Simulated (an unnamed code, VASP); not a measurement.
**One calculation of MgCdTe3, two programs**

The input INCAR:

```
SYSTEM = MgCdTe3
PREC = Accurate
ENCUT = 520
EDIFF = 1E-6
ISMEAR = 0
SIGMA = 0.1
LREAL = .False.
LASPH = .True.
NELM = 60
ALGO = Normal
ISIF = 2
LWAVE = .False.
LCHARG = .True.
GGA = PE
LELF = .True.
LVHAR = .True.
NBANDS = 24
```

The input KPOINTS:

```
regular mesh
0
Gamma
  3 3 3
  0 0 0
```

POSCAR

```
MgCdTe3
1.0
    3.6925751800      2.1319092700      2.9357615200
   -3.6925751800      2.1319092700      2.9357615200
    0.0000000000     -4.2638185400      2.9357615200
Mg Cd Te
1 1 3
Direct
    0.5000000000      0.5000000000      0.5000000000
    0.0000000000      0.0000000000      0.0000000000
    0.0780339900      0.5000000000      0.9219660100
    0.9219660100      0.0780339900      0.5000000000
    0.5000000000      0.9219660100      0.0780339900
```

Input for the unnamed code:

```yaml
crystal:
  lattice:
    - [3.69257518, 2.13190927, 2.93576152]
    - [-3.69257518, 2.13190927, 2.93576152]
    - [0.0, -4.26381854, 2.93576152]
  atoms:
    - { symbol: Mg, position: [0.5, 0.5, 0.5] }
    - { symbol: Cd, position: [0.0, 0.0, 0.0] }
    - { symbol: Te, position: [0.07803399, 0.5, 0.92196601] }
    - { symbol: Te, position: [0.92196601, 0.07803399, 0.5] }
    - { symbol: Te, position: [0.5, 0.92196601, 0.07803399] }
basis:
  ecutwfc: 420
kpoints:
  mp_grid: { grid: [3, 3, 3] }
hamiltonian:
  xc: pbe
scf:
  occupations: { method: gaussian, width: 0.1 }
  lower_state_search: "off"
output:
  forces: true
  stress: true
  eigenvalues: true
```

Change from the starting cell: species swapped into the Ag3SI type (R32, No. 155).

Alike in both runs: task single point; functional PBE; k mesh 3 × 3 × 3; occupations gaussian, width 0.1 eV; no spin polarisation.

|  | VASP | unnamed code |
| --- | --- | --- |
| version | VASP 6.6.1 | unnamed code |
| potentials or method | VASP PAW PBE potentials, release 64 (Mg, Cd, Te) | scalar-relativistic, plane waves, PAW |
| plane-wave cutoff (eV) | 520 | 420 |
| valence electrons in the cell | 32 | 78 |

```csv
,VASP,unnamed code,unnamed code less VASP
gap on the k mesh at the Fermi level (eV),none,none,-
pressure (GPa),13.5,13.2,-0.23
"traceless stress, the component that is largest in VASP (GPa)",4.44,4.42,-0.018
rms of the force components (eV/Å),0.632,0.625,-0.0078
```

Atom by atom the forces differ by 0.008 eV/Å (rms over components). A gap of «none» marks a metal or a gap that the smearing closes. With one functional, cell and mesh, what is left measures potentials, basis and numerics. VASP's potentials hold 32 valence electrons a cell and the unnamed code's 78, so a difference there can come from the potentials and not from the codes.

The k mesh is coarse, so the values compare programs but aren't converged. Neither program's run includes spin-orbit coupling.

How long it took:

- unnamed code: 8.9 s of wall time on 1 thread of an Intel Xeon at 2.5 GHz (Skylake/Cascade Lake), started by `dft run input.yaml --threads 1 --pin off --max-ram 2560MiB --backend cpu --events-out ev --progress --plain --runs-dir out`.

Each time is that of a single run on a host shared with other jobs, which can slow it. A time includes anything else that the run computed. The unnamed code was a development build.
